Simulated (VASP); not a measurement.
# H8CS2O in VASP: further runs, part 2 of 2

VASP 6.6.1.

**3. Single point, r2SCAN+D3(BJ)**

Contents of POSCAR:

```
H8CS2O
1.0
    7.6562770000      0.0000000000      0.0000000000
    0.0000000000      7.6562770000      0.0000000000
    0.0000000000      0.0000000000      7.6562770000
C O H S
3 3 24 6
Direct
    0.9750430921      0.8186354804      0.5399099327
    0.6216467873      0.3956492170      0.8292672796
    0.0785629883      0.2371648779     -0.1022167824
    1.0790100724      0.6614311368      0.5071786196
    0.6211504626      0.3075385073      0.9922054805
    0.2042768306      0.2297200062     -0.2402081325
    1.0130119378      0.9057404793      0.4332523497
    1.0503407857      0.5799293834      0.5949758610
    0.8377962292      0.7918339423      0.5175883788
    0.9959540388      0.8764442561      0.6641609231
    0.5352862756      0.3209000928      0.7421622807
    0.6939404099      0.3541930366      1.0768680391
    0.5830379439      0.5347899508      0.8360721536
    0.7475304250      0.3925929012      0.7684021882
   -0.0432325006      0.2880904126     -0.1426019461
    0.2904153024      0.1459717301     -0.2116041517
    0.0554447024      0.1092436964     -0.0498806404
    0.1324142269      0.3157931721      0.0053550832
    0.2673753836      0.7325100698      0.7342472066
    0.3082829945      0.5251638623      0.8278174888
    0.4453600621     -0.1084208421      0.1691030771
    0.4057063244      0.1378607383      0.1193661097
    0.8647022567      0.7363631175     -0.0531067515
    0.6766604709      0.7022342582      0.1057824841
    0.3149964402      0.6140451815      0.4518645289
    0.4452686338      0.4084883554      0.3892623007
    0.9340832365      0.3933373884      0.2680415037
    0.9608978359      0.1469121350      0.2695435392
    0.6534899403      1.0750133518      0.6519356601
    0.5587441520      0.8404084648      0.6751061906
    0.2552676712      0.6738131340      0.8981780570
    0.3798190687      0.0355133441      0.2594341871
    0.8545537211      0.6926212309      0.1167669352
    0.4854448187      0.5793808139      0.4102385533
    0.9938773114      0.2815990069      0.3852002742
    0.5906656721      0.9700929055      0.7811107148
```

Contents of INCAR.step1:

```
SYSTEM = H8CS2O
PREC = Accurate ; ENCUT = 520
ISMEAR = -1 ; SIGMA = 0.02
LREAL = Auto ; LASPH = .TRUE.
NELM = 60 ; NBANDS = 69
GGA = PE ; ALGO = Normal
EDIFF = 1E-4 ; LWAVE = .TRUE.
LCHARG = .FALSE.
```

Contents of INCAR.step2:

```
SYSTEM = H8CS2O
PREC = Accurate ; ENCUT = 520
EDIFF = 1E-6 ; ISMEAR = -1
SIGMA = 0.02 ; LREAL = Auto
LASPH = .TRUE. ; NELM = 60
ALGO = Normal ; ISIF = 2
LWAVE = .FALSE. ; LCHARG = .FALSE.
METAGGA = R2SCAN ; LMIXTAU = .TRUE.
IVDW = 12 ; VDW_S6 = 1.0
VDW_S8 = 0.78981345 ; VDW_A1 = 0.49484001
VDW_A2 = 5.73083694 ; NBANDS = 69
ISTART = 1
```

Contents of KPOINTS:

```
regular mesh
0
G
  1 1 1
  0 0 0
```

Potentials or basis: VASP PAW PBE potentials, release 64 (C, O, H, S).

Run with:

```bash
cat potpaw_PBE.64/C/POTCAR potpaw_PBE.64/O/POTCAR potpaw_PBE.64/H/POTCAR potpaw_PBE.64/S/POTCAR > POTCAR
cp INCAR.step1 INCAR
mpirun -np 1 vasp_gam > vasp.out
cp INCAR.step2 INCAR
mpirun -np 1 vasp_gam > vasp.out
```

OUTCAR:

```text
SYSTEM = H8CS2O
   PREC = Accurate
   ENCUT = 520
   EDIFF = 1E-6
   ISMEAR = -1
   LREAL = Auto
   LASPH = .TRUE.
   NELM = 60
   ISIF = 2
   METAGGA = R2SCAN
   IVDW = 12
   ISTART = 1
 IVDW          = 12

 ion  position               nearest neighbor table
   1  0.975  0.819  0.540-  10 1.06   9 1.08   7 1.09   4 1.46
   2  0.622  0.396  0.829-  14 1.07  11 1.10  13 1.11   5 1.42
   3  0.079  0.237  0.898-  15 1.06  17 1.07  18 1.10   6 1.43
   4  0.079  0.661  0.507-   8 0.94   1 1.46
   5  0.621  0.308  0.992-  12 0.93   2 1.42
   6  0.204  0.230  0.760-  16 0.95   3 1.43
   7  0.013  0.906  0.433-   1 1.09
   8  0.050  0.580  0.595-   4 0.94
   9  0.838  0.792  0.518-   1 1.08
  10  0.996  0.876  0.664-   1 1.06
  11  0.535  0.321  0.742-   2 1.10
  12  0.694  0.354  0.077-   5 0.93
[... 16 lines left out ...]
  29  0.653  0.075  0.652-  36 1.36
  30  0.559  0.840  0.675-  36 1.31
  31  0.255  0.674  0.898-  20 1.32  19 1.34
  32  0.380  0.036  0.259-  22 1.34  21 1.39
  33  0.855  0.693  0.117-  23 1.35  24 1.37
  34  0.485  0.579  0.410-  26 1.35  25 1.37
  35  0.994  0.282  0.385-  27 1.32  28 1.38
  36  0.591  0.970  0.781-  30 1.31  29 1.36

[... 233 lines left out ...]

 k-point     1 :       0.0000    0.0000    0.0000
  band No.  band energies     occupation
      1     -23.0356      2.00000
      2     -22.9678      2.00000
      3     -22.7051      2.00000
      4     -15.4562      2.00000
      5     -15.1924      2.00000
      6     -15.0757      2.00000
[... 49 lines left out ...]
     56       5.3954      0.00000
     57       5.5941      0.00000
 [bands above 57 left out]

------------------------ aborting loop because EDIFF is reached ----------------------------------------

 Edisp (eV)   -1.07622

 E8    (eV) :    -0.2152

  FORCE on cell =-STRESS in cart. coord.  units (eV):
  Direction    XX          YY          ZZ          XY          YZ          ZX
  --------------------------------------------------------------------------------------
  -------------------------------------------------------------------------------------
  Total       2.03374     2.46478     1.78682    -0.30878    -1.92579     1.04214
  in kB       7.26028     8.79906     6.37880    -1.10232    -6.87491     3.72033
  external pressure =        7.48 kB  Pullay stress =        0.00 kB

 VOLUME and BASIS-vectors are now :
 -----------------------------------------------------------------------------
  energy-cutoff  :      520.00
  volume of cell :      448.80
      direct lattice vectors                 reciprocal lattice vectors
     7.656277000  0.000000000  0.000000000     0.130611784  0.000000000  0.000000000
     0.000000000  7.656277000  0.000000000     0.000000000  0.130611784  0.000000000
     0.000000000  0.000000000  7.656277000     0.000000000  0.000000000  0.130611784

 POSITION                                       TOTAL-FORCE (eV/Angst)
 -----------------------------------------------------------------------------------
      7.46520      6.26770      4.13370         0.397937     -0.693313     -2.127150
      4.75950      3.02920      6.34910        -0.309829      0.370445     -0.018014
      0.60150      1.81580      6.87368         1.779141     -0.175131      0.876421
      0.60492      5.06410      3.88310        -0.308373      1.470144     -0.433205
      4.75570      2.35460      7.59660        -1.859014     -1.315649     -1.513273
      1.56400      1.75880      5.81718        -1.321812      1.051253     -0.590198
[... 28 lines left out ...]
      7.60940      2.15600      2.94920        -0.097069     -1.056281     -0.394693
      4.52230      7.42730      5.98040         0.236647      1.044723      0.329918
 -----------------------------------------------------------------------------------
    total drift:                                0.009878      0.000894     -0.001021

  FREE ENERGIE OF THE ION-ELECTRON SYSTEM (eV)
  ---------------------------------------------------
  free  energy   TOTEN  =      -189.5284468519 eV

  energy  without entropy=     -189.5284468519  energy(sigma->0) =     -189.52844685
```

OUTCAR.step1:

```text
SYSTEM = H8CS2O
   PREC = Accurate
   ENCUT = 520
   ISMEAR = -1
   LREAL = Auto
   LASPH = .TRUE.
   NELM = 60
[... 362 lines left out ...]
      1.56400      1.75880      5.81718        -1.504063      1.304670     -0.797071
[... 28 lines left out ...]
      7.60940      2.15600      2.94920         0.034152     -1.057781     -0.086301
      4.52230      7.42730      5.98040         0.205918      1.070051      0.625012
 -----------------------------------------------------------------------------------
    total drift:                                0.007495      0.000464     -0.000133

  FREE ENERGIE OF THE ION-ELECTRON SYSTEM (eV)
  ---------------------------------------------------
  free  energy   TOTEN  =      -157.7722847418 eV

  energy  without entropy=     -157.7722847418  energy(sigma->0) =     -157.77228474
```

Wall time 4.6 min (1 thread of AMD EPYC 7R43 (Zen 3), shared host); peak memory 0.5 GiB.

Results:

| Item | Value |
| --- | --- |
| Free energy | -189.5284 eV |
| Pressure | 0.7 GPa |
| Largest force | 2.734 eV/Å |
| Band gap on the k mesh | 4.68 eV |
| Dispersion energy per atom | -0.030 eV |

Forces on the atoms (eV/Å):
```
C    0.398 -0.693 -2.127
C   -0.310  0.370 -0.018
C    1.779 -0.175  0.876
O   -0.308  1.470 -0.433
O   -1.859 -1.316 -1.513
O   -1.322  1.051 -0.590
H    0.109  0.085  0.392
H   -0.232 -0.973  0.968
H   -0.339 -0.282  0.193
H    0.333  0.321  0.988
H   -0.053  0.538  0.358
H    1.475  1.311  1.238
H   -0.074 -0.609  0.143
H    0.897 -0.034 -0.359
H   -0.737  0.587 -0.744
H    0.906 -0.844  0.295
H   -0.163 -0.801  0.263
H   -0.312  0.057 -0.054
H   -0.137  0.524  0.039
H    0.015 -0.803  0.203
H   -0.437  0.961  0.672
H    0.094  0.126  0.086
H    0.157 -0.065  0.158
H    0.618 -0.041  0.294
H    0.307  0.149 -0.164
H    0.224  0.204  0.051
H   -0.154  0.593 -0.294
H    0.216  0.516  0.722
H   -0.119 -0.410  0.307
H   -0.137 -0.720 -0.731
S    0.003  0.275 -0.105
S    0.329 -1.132 -0.728
S   -0.890  0.136 -0.400
S   -0.415 -0.367  0.079
S   -0.097 -1.056 -0.395
S    0.237  1.045  0.330
```

Caveat: the k points lie up to 0.82 Å⁻¹ apart; the PAW data sets were made with another functional, which shifts forces and pressure a little.

**4. Single point, r2SCAN+D3(BJ)**

Contents of POSCAR:

```
H8CS2O
1.0
    7.6562770000      0.0000000000      0.0000000000
    0.0000000000      7.6562770000      0.0000000000
    0.0000000000      0.0000000000      7.6562770000
C O H S
3 3 24 6
Direct
    0.9747949297      0.8127318278      0.5310675149
    0.6208500555      0.3955839111      0.8336950191
    0.0783409482      0.2413836385     -0.1102494071
    1.0812435339      0.6583356375      0.5120896227
    0.6215422979      0.3118486962      0.9980699497
    0.1992482769      0.2322930584     -0.2444268931
    1.0044176824      0.9076735338      0.4237176894
    1.0442934601      0.5727196129      0.5895554719
    0.8400949966      0.7696430001      0.5308585361
    0.9946871045      0.8809111792      0.6493103632
    0.5233091749      0.3422159360      0.7488104205
    0.7009673239      0.3858663943      1.0530575109
    0.5724845117      0.5305450678      0.8513929159
    0.7397067792      0.3802631488      0.7677099457
   -0.0370284408      0.3013344475     -0.1615667772
    0.2974291552      0.1616451442     -0.2122963942
    0.0434414795      0.1158395915     -0.0576912251
    0.1227750772      0.3272608867     -0.0042710053
    0.2671010989      0.7478700157      0.7364414845
    0.2953916114      0.5108749331      0.8273734088
    0.4198123971     -0.1226444654      0.1854817949
    0.4132426243      0.1231277291      0.1176420341
    0.8900017593      0.7450618623     -0.0486137061
    0.6783845464      0.7093003558      0.0892600934
    0.3227025354      0.6167357842      0.4770595421
    0.4589828712      0.4180360768      0.3852655801
    0.9355591497      0.3956230946      0.2739843399
    0.9657827166      0.1430982709      0.2767533097
    0.6304761440      1.0850704592      0.6470507794
    0.5595147615      0.8421978463      0.6768563886
    0.2564823608      0.6756416990      0.8955658214
    0.3786174403      0.0354349771      0.2596954107
    0.8500476145      0.6981722318      0.1147816360
    0.4872211389      0.5817187649      0.4084883554
    0.9918920123      0.2746504600      0.3834370151
    0.5943750468      0.9776553278      0.7797001075
```

Contents of INCAR.step1:

```
ALGO = Normal
EDIFF = 1E-4
ENCUT = 520
GGA = PE
ISMEAR = -1
LASPH = T
LCHARG = F
LREAL = Auto
LWAVE = T
NBANDS = 69
NELM = 100
PREC = Accurate
SIGMA = 0.02
```

Contents of INCAR.step2:

```
ALGO = Normal
EDIFF = 1E-6
ENCUT = 520
ISIF = 2
ISMEAR = -1
ISTART = 1
IVDW = 12
LASPH = T
LCHARG = F
LMIXTAU = T
LREAL = Auto
LWAVE = F
METAGGA = R2SCAN
NBANDS = 69
NELM = 100
PREC = Accurate
SIGMA = 0.02
VDW_A1 = 0.49484001
VDW_A2 = 5.73083694
VDW_S6 = 1.0
VDW_S8 = 0.78981345
```

Contents of KPOINTS:

```
k-points
0
Gamma
  1 1 1
```

Run with:

```bash
cat potpaw_PBE.64/C/POTCAR potpaw_PBE.64/O/POTCAR potpaw_PBE.64/H/POTCAR potpaw_PBE.64/S/POTCAR > POTCAR
cp INCAR.step1 INCAR
mpirun -np 1 vasp_gam > vasp.out
cp INCAR.step2 INCAR
mpirun -np 1 vasp_gam > vasp.out
```

Wall time 5.3 min (1 thread of AMD EPYC 7R43 (Zen 3), shared host); peak memory 0.5 GiB.

The run converged. Its results:

- Free energy: -189.3088 eV
- Pressure: 2.0 GPa
- Largest force: 2.763 eV/Å
- Band gap on the k mesh: 4.66 eV
- Dispersion energy per atom: -0.030 eV

Forces in eV/Å, atoms in the order of the input:
```
C    0.003 -0.280 -1.373
C   -2.163  1.006  0.099
C   -0.096  0.589  1.060
O    0.851  2.054 -1.641
O   -0.960 -1.071 -0.906
O    0.474  0.332 -1.228
H   -0.209 -1.113  0.540
H   -0.718 -1.439  1.503
H   -0.466  0.200 -0.387
H    0.537  0.494  1.378
H   -0.551 -0.653 -0.211
H    1.375  0.840  1.905
H    0.871 -0.139 -0.276
H    1.567  0.294 -0.778
H   -0.593  0.188 -0.356
H    0.455 -0.410  0.196
H   -0.090 -0.660  0.288
H    0.020 -0.192  0.175
H   -0.020  0.012  0.123
H   -0.428  1.039  0.420
H   -0.144  0.754  0.291
H    0.324  0.542 -0.805
H   -0.083 -0.048 -0.043
H   -0.196  0.131 -0.008
H    0.590 -0.228 -0.526
H   -0.377 -1.683 -0.156
H   -0.221  0.299 -0.459
H   -0.202 -0.516 -0.607
H    0.106 -0.065 -0.209
H   -0.010 -0.171 -0.316
S    0.319 -1.034 -0.365
S   -0.182 -1.382  0.537
S    0.084 -0.102  0.097
S   -0.106  1.851  0.589
S    0.325  0.376  1.056
S   -0.088  0.188  0.390
```

Stress tensor (GPa, compression positive):
```
 1.97  0.71  0.34
 0.71  1.10 -0.34
 0.34 -0.34  2.93
```

Levels at points of the mesh, in eV from the valence-band top:
```
           k point  band 42  band 43  band 44  band 45  band 46  band 47  band 48  band 49
(0.00, 0.00, 0.00)    -0.60    -0.46    -0.43     0.00     4.66     5.07     5.18     5.48
```

Caveat: the k points lie up to 0.82 Å⁻¹ apart; the PAW data sets were made with another functional, which shifts forces and pressure a little.

**5. Summary**

```csv
cell,gap on the mesh (eV),pressure (GPa),largest force (eV/Å)
"as given, atomic positions A",4.79,0.4,2.03
"as given, atomic positions B",4.68,0.7,2.73
"as given, atomic positions C",4.66,2.0,2.76
```

Alike in all rows: task single point; level r2SCAN+D3(BJ); potentials or basis VASP PAW PBE potentials, release 64 (C, O, H, S); no spin polarisation; k mesh 1 × 1 × 1; cutoff (eV) 520; smearing fermi-dirac 0.02 eV.

Caveats: all runs use coarse meshes; the PAW data sets were made with another functional, which shifts forces and pressure a little.

Total energies depend on the potentials used, so only differences within one code and one set of settings carry meaning.
